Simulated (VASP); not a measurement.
# SiB2Mo5 (P1) in VASP: notebook

Runs on SiB2Mo5. Level: LDA. Tasks: single point.

Program: VASP 6.6.1. These are calculated values, not measurements. Logs are shortened: lines on timing, memory, paths and dates and some standing lists are left out, and cuts for length are marked.

## (1) The cell of the first run

The typed cell holds 16 atoms: a = 6.339 Å, b = 6.165 Å, c = 6.843 Å, α = 66.26°, β = 64.31°, γ = 94.07°.

## (2) Single point, LDA

File INCAR:

```
SYSTEM = SiB2Mo5
  PREC = Accurate
  ENCUT = 520
  EDIFF = 1E-7
  ISMEAR = -1
  SIGMA = 0.1
  LREAL = Auto
  LASPH = .TRUE.
  NELM = 100
  ALGO = Normal
  ISIF = 2
  LWAVE = .FALSE.
  LCHARG = .FALSE.
  NBANDS = 94
```

File KPOINTS:

```
regular mesh
0
G
  3 3 3
  0 0 0
```

File POSCAR:

```
SiB2Mo5
1.0
   -0.2220900000      6.3351780000     -0.0080980000
    6.1605210000     -0.2220900000      0.0567920000
    2.9170120000      3.0639880000     -5.3790140000
Mo B Si
10 4 2
Direct
    0.8038001623      0.3114390193      0.7208185498
    0.3150321601      0.4649452726      0.7281767702
    0.4694689630      0.9783661851      0.7222945716
    0.9726036299      0.8093625764      0.7125505112
    0.6981140024      0.5195241505      0.2589875186
    0.1908297183      0.7139664644      0.2720417244
    0.0436557696      0.2063228852      0.2704668485
    0.5236369759      0.0374311095      0.2707532227
    0.9989172222      0.0044024993      1.0048545691
    0.4862432392      0.4796567822      0.0076571785
    0.9036507917      0.3781070832      0.0007552859
    0.3780350074      0.1269829585      0.9929714421
    0.1148980263      0.6374818918      0.0255265049
    0.6283565970      0.8812750139     -0.0026943713
    0.2462671002      0.2687879549      0.4829399467
    0.7551090454      0.7449009700      0.5030123630
```

Potentials or basis: VASP PAW LDA potentials, release 64 (Mo_sv, B, Si).

Launch:

```
cat potpaw_LDA.64/Mo_sv/POTCAR potpaw_LDA.64/B/POTCAR potpaw_LDA.64/Si/POTCAR > POTCAR
mpirun -np 1 vasp_std > vasp.out
```

OUTCAR:

```text
SYSTEM = SiB2Mo5
   PREC = Accurate
   ENCUT = 520
   EDIFF = 1E-7
   ISMEAR = -1
   LREAL = Auto
   LASPH = .TRUE.
   NELM = 100
   ISIF = 2

 ion  position               nearest neighbor table
   1  0.804  0.311  0.721-  12 2.36  14 2.36  11 2.43  16 2.60  15 2.66  10 2.74   3 2.84   6 2.84
                             9 2.89   8 2.97   4 3.15   7 3.15   5 3.28   2 3.29   2 3.34   4 3.36
   2  0.315  0.465  0.728-  11 2.31  12 2.34  13 2.56  16 2.57  15 2.58  10 2.60   9 2.69   5 2.93
                             7 2.93   4 3.15   3 3.23   3 3.23   1 3.29   8 3.29   1 3.34   6 3.34
   3  0.469  0.978  0.722-  12 2.26  13 2.36  14 2.40  16 2.71  15 2.81   8 2.82   9 2.82   1 2.84
                            10 2.94   6 2.97   5 3.18   2 3.23   2 3.23   4 3.28   7 3.29   4 3.41
   4  0.973  0.809  0.713-  14 2.43  11 2.45  16 2.49  13 2.55  15 2.62   9 2.77   7 2.84  10 2.85
                             5 2.96   6 3.05   2 3.15   1 3.15   8 3.17   3 3.28   1 3.36   3 3.41
   5  0.698  0.520  0.259-  11 2.23  13 2.28  14 2.45  15 2.57  10 2.67  16 2.68   9 2.78   2 2.93
                             4 2.96   7 3.03   8 3.05   3 3.18   1 3.28   6 3.32   8 3.47   6 3.49
   6  0.191  0.714  0.272-  13 2.15  12 2.29  14 2.41  16 2.59  15 2.67   9 2.76   8 2.79   1 2.84
                            10 2.90   3 2.97   4 3.05   7 3.21   7 3.24   5 3.32   2 3.34   5 3.49
   7  0.044  0.206  0.270-  11 2.30  13 2.38  12 2.40  15 2.43  10 2.54  16 2.66   9 2.67   4 2.84
                             2 2.93   5 3.03   1 3.15   6 3.21   6 3.24   8 3.29   3 3.29   8 3.38
   8  0.524  0.037  0.271-  14 2.31  12 2.35  11 2.43  15 2.65  10 2.69   6 2.79   3 2.82  16 2.83
                             9 2.84   1 2.97   5 3.05   4 3.17   7 3.29   2 3.29   7 3.38   5 3.47
   9  0.999  0.004  0.005-  13 2.40  11 2.42  12 2.42  14 2.45   7 2.67   2 2.69  16 2.69   6 2.76
                             4 2.77   5 2.78  15 2.82   3 2.82   8 2.84   1 2.89
  10  0.486  0.480  0.008-  12 2.29  14 2.54   7 2.54  15 2.57  13 2.58   2 2.60   5 2.67   8 2.69
                            16 2.73   1 2.74  11 2.75   4 2.85   6 2.90   3 2.94
  11  0.904  0.378  0.001-  13 2.12   5 2.23   7 2.30   2 2.31   9 2.42   1 2.43   8 2.43   4 2.45
                            10 2.75
  12  0.378  0.127  0.993-   3 2.26   6 2.29  10 2.29   2 2.34   8 2.35   1 2.36   7 2.40   9 2.42

  13  0.115  0.637  0.026-  11 2.12   6 2.15   5 2.28   3 2.36   7 2.38   9 2.40   4 2.55   2 2.56
                            10 2.58
  14  0.628  0.881  0.997-   8 2.31   1 2.36   3 2.40   6 2.41   4 2.43   9 2.45   5 2.45  10 2.54

  15  0.246  0.269  0.483-   7 2.43   5 2.57  10 2.57   2 2.58   4 2.62   8 2.65   1 2.66   6 2.67
                             3 2.81   9 2.82
  16  0.755  0.745  0.503-   4 2.49   2 2.57   6 2.59   1 2.60   7 2.66   5 2.68   9 2.69   3 2.71
                            10 2.73   8 2.83

  LATTYP: Found a triclinic cell.
 ALAT       =     6.3390748408
 B/A-ratio  =     1.4435765370
 C/A-ratio  =     1.0916373614
 COS(alpha) =     0.0056379636
 COS(beta)  =     0.4240532558
 COS(gamma) =     0.7405726006

  Lattice vectors:

 A1 = (  -0.2220900000,   6.3351780000,  -0.0080980000)
 A2 = (  -6.3826110000,   6.5572680000,  -0.0648900000)
 A3 = (   3.0214190000,   3.0491000000,   5.4277080000)

Analysis of symmetry for initial positions (statically):
=====================================================================
 Subroutine PRICEL returns:
 Original cell was already a primitive cell.

 Routine SETGRP: Setting up the symmetry group for a
 triclinic supercell.

 Subroutine GETGRP returns: Found  1 space group operations
 (whereof  1 operations were pure point group operations)
 out of a pool of  2 trial point group operations.

The static configuration has the point symmetry C_1 .

Analysis of symmetry for dynamics (positions and initial velocities):
=====================================================================
 Subroutine PRICEL returns:
 Original cell was already a primitive cell.

 Routine SETGRP: Setting up the symmetry group for a
 triclinic supercell.

 Subroutine GETGRP returns: Found  1 space group operations
 (whereof  1 operations were pure point group operations)
 out of a pool of  2 trial point group operations.

The dynamic configuration has the point symmetry C_1 .

 Subroutine INISYM returns: Found  1 space group operations
 (whereof  1 operations are pure point group operations),
 and found     1 'primitive' translations

----------------------------------------------------------------------------------------

                                     Primitive cell

  volume of cell :     210.5969

  direct lattice vectors                    reciprocal lattice vectors
    -0.222090000  6.335178000 -0.008098000     0.004846298  0.158137159  0.092706036
     6.160521000 -0.222090000  0.056792000     0.161693751  0.005784735  0.090980795
     2.917012000  3.063988000 -5.379014000     0.001699878 -0.000176997 -0.185086663

  length of vectors
     6.339074841  6.164784529  6.843301329     0.183371908  0.185622837  0.185094554

  position of ions in fractional coordinates (direct lattice)
     0.803800162  0.311439019  0.720818550
     0.315032160  0.464945273  0.728176770
     0.469468963  0.978366185  0.722294572
     0.972603630  0.809362576  0.712550511
     0.698114002  0.519524150  0.258987519
     0.190829718  0.713966464  0.272041724
[... 8 lines left out ...]
     0.246267100  0.268787955  0.482939947
     0.755109045  0.744900970  0.503012363

  ion indices of the primitive-cell ions
   primitive index   ion index
                 1           1
                 2           2
                 3           3
                 4           4
                 5           5
                 6           6
[... 8 lines left out ...]
                15          15
                16          16

----------------------------------------------------------------------------------------

 KPOINTS: regular mesh

Automatic generation of k-mesh.
 Grid dimensions read from file:
 generate k-points for:    3    3    3

 Generating k-lattice:

  Cartesian coordinates                     Fractional coordinates (reciprocal lattice)
     0.001615433  0.052712386  0.030902012     0.333333333 -0.000000000  0.000000000
     0.053897917  0.001928245  0.030326932    -0.000000000  0.333333333  0.000000000
     0.000566626 -0.000058999 -0.061695554     0.000000000 -0.000000000  0.333333333

  Length of vectors
     0.061123969  0.061874279  0.061698185

  Shift w.r.t. Gamma in fractional coordinates (k-lattice)
     0.000000000  0.000000000  0.000000000

 Subroutine IBZKPT returns following result:
 ===========================================

 Found     14 irreducible k-points:

 Following reciprocal coordinates:
            Coordinates               Weight
  0.000000  0.000000  0.000000      1.000000
  0.333333 -0.000000  0.000000      2.000000
  0.000000  0.333333  0.000000      2.000000
  0.333333  0.333333  0.000000      2.000000
 -0.333333  0.333333  0.000000      2.000000
  0.000000  0.000000  0.333333      2.000000
  0.333333 -0.000000  0.333333      2.000000
 -0.333333  0.000000  0.333333      2.000000
  0.000000  0.333333  0.333333      2.000000
  0.333333  0.333333  0.333333      2.000000
 -0.333333  0.333333  0.333333      2.000000
 -0.000000 -0.333333  0.333333      2.000000
  0.333333 -0.333333  0.333333      2.000000
 -0.333333 -0.333333  0.333333      2.000000
   k-points           NKPTS =     14   k-points in BZ     NKDIM =     14   number of bands    NBANDS=     94
   number of dos      NEDOS =    301   number of ions     NIONS =     16
   total plane-waves  NPLWV = 124416
   dimension x,y,z NGX =    48 NGY =   48 NGZ =   54
   dimension x,y,z NGXF=    96 NGYF=   96 NGZF=  108
   ions per type =              10   4   2
   NGX,Y,Z   is equivalent  to a cutoff of  12.59, 12.94, 13.12 a.u.
   NGXF,Y,Z  is equivalent  to a cutoff of  25.18, 25.89, 26.24 a.u.
 SYSTEM =  SiB2Mo5
   PREC   = accura    normal or accurate (medium, high low for compatibility)
   ISTART =      0    job   : 0-new  1-cont  2-samecut
   ICHARG =      2    charge: 1-file 2-atom 10-const
   ISPIN  =      1    spin polarized calculation?
   LNONCOLLINEAR =      F non collinear calculations
   LSORBIT =      F    spin-orbit coupling
   LASPH  =      T    aspherical Exc in radial PAW
   ENCUT  =  520.0 eV  38.22 Ry    6.18 a.u.  11.79 11.46 12.72*2*pi/ulx,y,z
   NELM   =    100;   NELMIN=  2; NELMDL= -5     # of ELM steps
   EDIFF  = 0.1E-06   stopping-criterion for ELM
   LREAL  =      T    real-space projection
   EDIFFG = 0.1E-05   stopping-criterion for IOM
   NSW    =      0    number of steps for IOM
   IBRION =     -1    ionic relax: 0-MD 1-quasi-New 2-CG
   NFREE  =      0    steps in history (QN), initial steepest desc. (CG)
   ISIF   =      2    stress and relaxation
   ISYM   =      2    0-nonsym 1-usesym 2-fastsym
   POTIM  = 0.5000    time-step for ionic-motion
   TEBEG  =    0.0;   TEEND  =   0.0 temperature during run
   PSTRESS=    0.0 pullay stress
   NELECT =     160.0000    total number of electrons
   NUPDOWN=      -1.0000    fix difference up-down
   EMIN   =  10.00;   EMAX   =-10.00  energy-range for DOS
   EFERMI =   0.00;   METHOD = LEGACY
   ISMEAR =    -1;   SIGMA  =   0.10  broadening in eV -4-tet -1-fermi 0-gaus
   EFERMI_NEDOS =   21; number of points for ismear=-14 and -15
   IALGO  =     38    algorithm
   IMIX   =      4    mixing-type and parameters
     AMIX     =   0.40;   BMIX     =  1.00
     AMIX_MAG =   1.60;   BMIX_MAG =  1.00
  volume/ion in A,a.u.               =      13.16        88.82
  Fermi-wavevector in a.u.,A,eV,Ry     =   1.493817  2.822906 30.361271  2.231490
  Thomas-Fermi vector in A             =   2.606169
   LORBIT       =      0    0 simple, 1 ext, 2 COOP (PROOUT), +10 PAW based schemes
   GGA     = CA    functional components
   LHFCALC =     F    Hartree Fock is set to
   AEXX    =    0.0000 exact exchange contribution
   IVDW    =     0    specifies the selected vdW correction
   LEPSILON=     F    determine dielectric tensor
   LRPA    =     F    only Hartree local field effects (RPA)
 non-spin polarized calculation
  energy-cutoff  :      520.00
  volume of cell :      210.60
 maximum number of plane-waves:      5697
   NGX = 23   NGY = 23   NGZ = 25

 number of electron     160.0000000 magnetization

 Free energy of the ion-electron system (eV)
  ---------------------------------------------------
  ext. energy  EPLUGINS =         0.00000000
  ---------------------------------------------------
  free energy    TOTEN  =      -167.62566872 eV

  energy without entropy =     -167.29991392  energy(sigma->0) =     -167.46279132

 E-fermi :  11.5545     XC(G=0): -13.1474

 val. band max:       11.5468265232   @ k =   0.0000   0.3333   0.0000
 cond. band min:      11.5562896619   @ k =   0.3333  -0.0000   0.0000
 fundamental gap:      0.0094631387
 Fermi energy:        11.5544740910

 k-point     1 :       0.0000    0.0000    0.0000
  band No.  band energies     occupation
      1     -49.3824      2.00000
      2     -49.2616      2.00000
      3     -49.2024      2.00000
      4     -49.1821      2.00000
      5     -49.1659      2.00000
      6     -49.1649      2.00000
[... 84 lines left out ...]
     91      13.2334      0.00000
     92      13.3593      0.00000

 k-point     2 :       0.3333   -0.0000    0.0000
  band No.  band energies     occupation
      1     -49.3687      2.00000
      2     -49.2808      2.00000
      3     -49.2068      2.00000
      4     -49.1836      2.00000
      5     -49.1690      2.00000
      6     -49.1658      2.00000
[... 1129 lines left out ...]
     91      13.2549      0.00000
     92      13.5120      0.00000

 k-point    14 :      -0.3333   -0.3333    0.3333
  band No.  band energies     occupation
      1     -49.3623      2.00000
      2     -49.2814      2.00000
      3     -49.2120      2.00000
      4     -49.1918      2.00000
      5     -49.1737      2.00000
      6     -49.1582      2.00000
[... 84 lines left out ...]
     91      13.2326      0.00000
     92      13.4081      0.00000
 [bands above 92 left out]

------------------------ aborting loop because EDIFF is reached ----------------------------------------

  FORCE on cell =-STRESS in cart. coord.  units (eV):
  Direction    XX          YY          ZZ          XY          YZ          ZX
  --------------------------------------------------------------------------------------
  -------------------------------------------------------------------------------------
  Total      -22.7934169    -27.5407766     -6.0749229     10.9375288     -0.6920102     -4.2210207
  in kB     -173.4075851   -209.5245129    -46.2167525     83.2104495     -5.2646701    -32.1126492
  external PRESSURE =    -143.0496168 kB  Pullay stress =       0.0000000 kB

 VOLUME and BASIS-vectors are now :
 -----------------------------------------------------------------------------
  energy-cutoff  :      520.00
  volume of cell :      210.60
      direct lattice vectors                 reciprocal lattice vectors
    -0.222090000  6.335178000 -0.008098000     0.004846298  0.158137159  0.092706036
     6.160521000 -0.222090000  0.056792000     0.161693751  0.005784735  0.090980795
     2.917012000  3.063988000 -5.379014000     0.001699878 -0.000176997 -0.185086663

 POSITION                                       TOTAL-FORCE (eV/Angst)
 -----------------------------------------------------------------------------------
      3.84275      7.23163     -3.86611        -0.556267      0.339609      0.063288
      4.91844      4.12365     -3.89302         0.322615     -0.815206      1.069642
      8.02992      4.96999     -3.83347        -0.310490      0.049741      0.406107
      6.84861      8.16511     -3.79473         0.036649      0.885502     -0.648273
      3.80096      5.10083     -1.36925         0.964294      0.471273     -1.371863
      5.14957      1.88391     -1.42431         0.026326      0.876638     -0.568160
[... 8 lines left out ...]
      3.00992      2.98017     -2.58447         0.103812      0.925579     -1.504266
      5.88857      6.15954     -2.66952         0.342512     -0.877790      0.447594
 -----------------------------------------------------------------------------------
    total drift:                                0.005134      0.000937      0.002440

  FREE ENERGIE OF THE ION-ELECTRON SYSTEM (eV)
  ---------------------------------------------------
  free  energy   TOTEN  =      -167.6256687166 eV

  energy  without entropy=     -167.2999139156  energy(sigma->0) =     -167.46279132
```

It took 12 min on 1 thread of Intel Xeon Platinum 8559C (Emerald Rapids), shared host; peak memory 0.38 GiB.

Results:

```
Free energy            : -167.6257 eV
Pressure               : -14.3 GPa
Largest force          : 2.627 eV/Å
Band gap on the k mesh : zero (band 80 reaches 11.88 eV, above the bottom of band 81 at 11.22 eV)
```

Forces on the atoms (eV/Å):
```
Mo  -0.556  0.340  0.063
Mo   0.323 -0.815  1.070
Mo  -0.310  0.050  0.406
Mo   0.037  0.886 -0.648
Mo   0.964  0.471 -1.372
Mo   0.026  0.877 -0.568
Mo  -0.266 -1.647 -0.806
Mo  -0.732  0.899 -0.272
Mo  -0.253 -0.639  0.222
Mo   2.227  1.005  0.965
B    0.028 -0.764  0.462
B    0.029 -0.098 -0.197
B   -1.385 -0.604  1.675
B   -0.578 -0.007  0.056
Si   0.104  0.926 -1.504
Si   0.343 -0.878  0.448
```

Levels at points of the mesh, in eV from the Fermi level:
```tsv
k point	band 75	band 76	band 77	band 78	band 79	band 80	band 81	band 82	band 83	band 84
(0.00, 0.00, 0.00)	-1.54	-1.34	-0.85	-0.75	-0.21	0.32	0.53	0.60	0.73	0.81
```

Caveat: the k points lie up to 0.39 Å⁻¹ apart; forces of over 1 eV/Å act on the atoms, so gaps and moduli don't describe the material at rest.

## (3) Single point, LDA

File INCAR:

```
SYSTEM = SiB2Mo5
PREC = Accurate
ENCUT = 520
EDIFF = 1E-6
ISMEAR = -1
SIGMA = 0.1
LREAL = Auto
LASPH = .True.
NELM = 100
ALGO = Normal
ISIF = 2
LWAVE = .False.
LCHARG = .True.
GGA = CA
LELF = .True.
LVHAR = .True.
NBANDS = 94
```

File KPOINTS:

```
regular mesh
0
Gamma
  3 3 3
  0 0 0
```

File POSCAR:

```
SiB2Mo5
1.0
   -0.2220900000      6.3351780000     -0.0080980000
    6.1605210000     -0.2220900000      0.0567920000
    2.9170120000      3.0639880000     -5.3790140000
Mo B Si
10 4 2
Direct
    0.8001272038      0.3080673861      0.7201840956
    0.3131214056      0.4563643939      0.7342656460
    0.4686444766      0.9693769375      0.7210869449
    0.9783586991      0.8069877020      0.7116971060
    0.6955497149      0.5208230152      0.2519922832
    0.1845185126      0.7154602062      0.2740708957
    0.0497833233      0.2079131904      0.2679786036
    0.5277708992      0.0491291952      0.2698625169
    1.0009147307      0.0054429382      1.0146896267
    0.4800875014      0.4799211214      0.0077251949
    0.9293794863      0.3782918827     -0.0094398643
    0.3759526525      0.1328623547      0.9942945035
    0.1165989784      0.6342683533      0.0174342639
    0.6236417091      0.8779012420     -0.0086864402
    0.2436364758      0.2802369846      0.4834938616
    0.7615016829      0.7539156733      0.4943790327
```

Potentials or basis: VASP PAW LDA potentials, release 64 (Mo_sv, B, Si).

Launch:

```
cat potpaw_LDA.64/Mo_sv/POTCAR potpaw_LDA.64/B/POTCAR potpaw_LDA.64/Si/POTCAR > POTCAR
mpirun -np 1 vasp_std > vasp.out
```

It took 9.7 min on 1 thread of Intel Xeon Platinum 8559C (Emerald Rapids), shared host; peak memory 0.38 GiB.

It converged, with:

```yaml
Free_energy: -167.0868 eV
Pressure: -12.5 GPa
Largest_force: 3.386 eV/Å
Band_gap_on_the_k_mesh: zero (band 80 reaches 11.88 eV, above the bottom of band 81 at 11.26 eV)
```

Forces on the atoms (eV/Å):
```
Mo  -0.176  0.440 -0.053
Mo   0.592 -0.277  2.436
Mo   0.408  0.019  0.307
Mo   0.199  0.729 -0.649
Mo   0.805  0.966 -1.321
Mo  -0.171  1.069 -0.120
Mo  -0.109 -1.703 -1.643
Mo  -1.374  0.888 -0.053
Mo  -1.347 -1.340  1.069
Mo   2.756  1.522  1.247
B    0.793 -1.900 -0.200
B   -0.754  0.142 -0.171
B   -1.002 -0.640  1.220
B   -0.159  0.364 -0.239
Si  -0.467  0.881 -1.542
Si   0.007 -1.158 -0.290
```

Stress tensor (GPa, compression positive):
```
-16.56   7.70  -2.30
  7.70 -18.44  -0.32
 -2.30  -0.32  -2.54
```

Levels at points of the mesh, in eV from the Fermi level:
| k point | band 76 | band 77 | band 78 | band 79 | band 80 | band 81 | band 82 | band 83 | band 84 | band 85 |
| --- | --- | --- | --- | --- | --- | --- | --- | --- | --- | --- |
| (0.00, 0.00, 0.00) | -1.30 | -0.94 | -0.78 | -0.18 | 0.34 | 0.51 | 0.57 | 0.73 | 0.76 | 0.92 |

Caveat: the k points lie up to 0.39 Å⁻¹ apart; forces of over 1 eV/Å act on the atoms, so gaps and moduli don't describe the material at rest.

(Continued in part 2 of 2.)
